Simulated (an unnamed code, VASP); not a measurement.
**One calculation of Si3As, two programs**

```
CELL_PARAMETERS angstrom
0.00000 3.16633 3.16633
3.16633 0.00000 3.16633
3.16633 3.16633 0.00000
ATOMIC_POSITIONS crystal
Si 0.25000 0.25000 0.25000
Si 0.50000 0.50000 0.50000
Si 0.75000 0.75000 0.75000
As 0.00000 0.00000 0.00000
```

Alike in both runs: functional PBE; k mesh 12 × 12 × 12; occupations gaussian, width 0.1 eV; no spin polarisation.

The unnamed code relaxed the structure, and its values are those at the end. VASP's run is a single point on that final structure, the one shown.

|  | VASP | unnamed code |
| --- | --- | --- |
| version | VASP 6.6.1 | unnamed code |
| potentials or method | VASP PAW PBE potentials, release 64 (Si, As) | scalar-relativistic, plane waves, PAW |
| plane-wave cutoff (eV) | 520 | 420 |
| valence electrons in the cell | 17 | 27 |

```tsv
	VASP	unnamed code	unnamed code less VASP
gap on the k mesh at the Fermi level (eV)	none	none	-
pressure (GPa)	0.1	0.0	-0.08
```

A gap of «none» marks a metal or a gap that the smearing closes. VASP's potentials hold 17 valence electrons a cell and the unnamed code's 27, so a difference there can come from the potentials and not from the codes.

Time and hardware:

|  | unnamed code | VASP |
| --- | --- | --- |
| wall time | 8.1 s | not given |
| run on | 1 thread | 1 core |
| processor | AMD EPYC 9R45 (Zen 5) | AMD EPYC 9R45 (Zen 5) |
| launch command | `dft run input.yaml --threads 1 --pin off --max-ram 2560MiB --backend cpu --events-out ev --progress --plain --runs-dir out` | `mpirun -np 1 vasp_std > vasp.out` |

Each run was timed once on a shared host, so it is rough. The unnamed code's time covers its whole relaxation, of 4 steps. The unnamed code was a development build. These times show the scale of the cost.
